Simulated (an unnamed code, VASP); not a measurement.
YAl7N8: VASP beside the unnamed code

```
Y Al N
1.0
     3.19800    0.00000    5.08425
     3.19800    0.00000   -5.08425
    -3.19800    5.53910    0.00000
Y Al N
1 7 8
Direct
  0.16667 0.16667 0.33333
  0.16667 0.16667 0.83333
  0.66667 0.66667 0.33333
  0.66667 0.66667 0.83333
  0.08333 0.58333 0.16667
  0.58333 0.08333 0.16667
  0.08333 0.58333 0.66667
  0.58333 0.08333 0.66667
  0.35767 0.97567 0.33333
  0.85767 0.47567 0.33333
  0.35767 0.97567 0.83333
  0.85767 0.47567 0.83333
  0.27433 0.39233 0.16667
  0.27433 0.39233 0.66667
  0.77433 0.89233 0.16667
  0.77433 0.89233 0.66667
```

Alike in both runs: task single point; functional LDA; k mesh 4 × 4 × 4; occupations gaussian, width 0.1 eV; no spin polarisation.

|  | VASP | unnamed code |
| --- | --- | --- |
| version | VASP 6.6.1 | unnamed code |
| potentials or method | VASP PAW LDA potentials, release 64 (Y_sv, Al, N) | scalar-relativistic, plane waves, PAW |
| plane-wave cutoff (eV) | 600 | 420 |
| valence electrons in the cell | 72 | 72 |

|  | VASP | unnamed code | unnamed code less VASP |
| --- | --- | --- | --- |
| gap on the k mesh at the Fermi level (eV) | 3.08 | 3.08 | -0.004 |
| least direct gap on the mesh (eV) | 3.29 | 3.28 | -0.007 |
| pressure (GPa) | 1.4 | 1.2 | -0.23 |
| traceless stress, the component that is largest in VASP (GPa) | 0.44 | 0.43 | -0.009 |
| rms of the force components (eV/Å) | 1.896 | 1.904 | +0.0085 |

The unnamed code warns that its potentials were made for another functional, while VASP's fit it. LDA's correlation is that of Perdew and Zunger in VASP and of Perdew and Wang (1992) in the unnamed code. Atom by atom the forces differ by 0.009 eV/Å (rms over components).

Cost of the runs:

- unnamed code: 1.6 s of wall time on 8 threads of an Intel Xeon 6975P-C (Granite Rapids), started by `dft run input.yaml --threads 8 --pin off --max-ram 24576MiB --backend cpu --events-out ev --progress --plain --runs-dir out`.

Each time is that of a single run on a shared host, so it is rough. A time includes anything else that the run computed. The unnamed code was a development build. These times show the scale of the cost.
